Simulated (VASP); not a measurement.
TmO:

```
Tm O
1.0
     0.00000    2.65503    2.65503
     2.65503    0.00000    2.65503
     2.65503    2.65503    0.00000
Tm O
1 1
Direct
  0.00000 0.00000 0.00000
  0.25000 0.25000 0.25000
```

Base run:

* Program: VASP 6.6.1
* Functional: LDA
* Potentials or basis: VASP PAW PBE potentials, release 64 (Tm, O)
* Cutoff: 600 eV
* k mesh: 6 × 6 × 6
* Occupations: gaussian, width 0.05 eV
* Spin: collinear spin, ferromagnetic start
* Starting moments: [0.93, -0.03] μB
* Fixed moment: 0.75 μB
* Hubbard terms: Tm f U = 4.0 eV

Its results: pressure -9.7 GPa; net moment 0.75 μB per cell; site moments Tm +0.80; O -0.00 μB.

**Question.** The run is repeated on the same cell with these changes: fixed moment from 0.75 μB to none; moments at the start from [0.93, -0.03] to [1.0, 0.0]. What comes out?

**Answer.** Pressure -7.2 GPa; net moment 1.08 μB per cell; site moments Tm +1.09; O -0.01 μB.

Caveats: the magnetic or orbital state may not be the lowest; the cell stands under tension; the PAW data sets were made with another functional, which shifts forces and pressure a little; the total moment is fixed, so each spin has its own Fermi level and the state may be an excited one (at least some runs).

Time and hardware: of two timed runs behind this (LDA+U single point; inputs of 2 atoms), the shorter took 66 s of wall time and the longer 82 s, on one MPI rank of Intel Xeon 8481C. Launch command: `mpirun -np 1 vasp_std > vasp.out`. The hosts were shared with other jobs.
